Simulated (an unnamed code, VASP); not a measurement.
## Sb: VASP beside the unnamed code

The input INCAR:

```
  PREC = Accurate
  ENCUT = 600
  EDIFF = 1E-6
  ISMEAR = -1
  SIGMA = 0.1
  LREAL = False
  LASPH = True
  NELM = 80
  ALGO = Normal
  ISIF = 3
  LWAVE = False
  LCHARG = False
  GGA = CA
  IBRION = 2
  NSW = 80
  EDIFFG = -0.01
```

The input KPOINTS:

```
Automatic mesh
0
Gamma
  4 4 4
```

Contents of POSCAR:

```
Sb
1.0
    6.0135035706      0.0000000000      0.0000000000
    0.0000000000      6.0135035706      0.0000000000
    0.0000000000      0.0000000000      6.0135035706
Sb
8
Direct
    0.0000000000      0.0000000000      0.0000000000
    0.5000000000      0.5000000000      0.5000000000
    0.2500000000      0.0000000000      0.5000000000
    0.7500000000      0.0000000000      0.5000000000
    0.5000000000      0.2500000000      0.0000000000
    0.5000000000      0.7500000000      0.0000000000
    0.0000000000      0.5000000000      0.2500000000
    0.0000000000      0.5000000000      0.7500000000
```

Input for the unnamed code:

```yaml
crystal:
  lattice:
    - [6.0135035706, 0.0, 0.0]
    - [0.0, 6.0135035706, 0.0]
    - [0.0, 0.0, 6.0135035706]
  atoms:
    - { symbol: Sb, position: [0.0, 0.0, 0.0] }
    - { symbol: Sb, position: [0.5, 0.5, 0.5] }
    - { symbol: Sb, position: [0.25, 0.0, 0.5] }
    - { symbol: Sb, position: [0.75, 0.0, 0.5] }
    - { symbol: Sb, position: [0.5, 0.25, 0.0] }
    - { symbol: Sb, position: [0.5, 0.75, 0.0] }
    - { symbol: Sb, position: [0.0, 0.5, 0.25] }
    - { symbol: Sb, position: [0.0, 0.5, 0.75] }
hamiltonian:
  xc: lda
  pseudopotentials:
    kind: paw
    paw:
      Sb: "pseudopotentials/Sb.paw"
basis:
  ecutwfc: 420
  fft_grid_basis: typed
kpoints:
  mp_grid: { grid: [4, 4, 4], shift: [0, 0, 0] }
magnetization:
  spin_polarized: false
scf:
  occupations: { method: fermi_dirac, width: 0.1 }
relax:
  max_steps: 60
  f_tol: 0.01
  cell: {}
```

Alike in both runs: task relaxation of cell and atoms; functional LDA; k mesh 4 × 4 × 4; occupations fermi-dirac, width 0.1 eV; no spin polarisation.

|  | VASP | unnamed code |
| --- | --- | --- |
| version | VASP 6.6.1 | unnamed code |
| potentials or method | VASP PAW LDA potentials, release 64 (Sb), cutoff 600 eV | plane waves (420 eV) with PAW, scalar-relativistic |
| valence electrons in the cell | 40 | 120 |

```csv
,VASP,unnamed code,unnamed code less VASP
relaxed volume (Å³/atom),26.25,26.20,-0.050
relaxed cell length with the largest relative difference (Å),5.944,5.940,-0.0038
```

LDA's correlation is that of Perdew and Zunger in VASP and of Perdew and Wang (1992) in the unnamed code. VASP's potentials hold 40 valence electrons a cell and the unnamed code's 120, so a difference there can come from the potentials and not from the codes.

Neither program's run includes spin-orbit coupling.
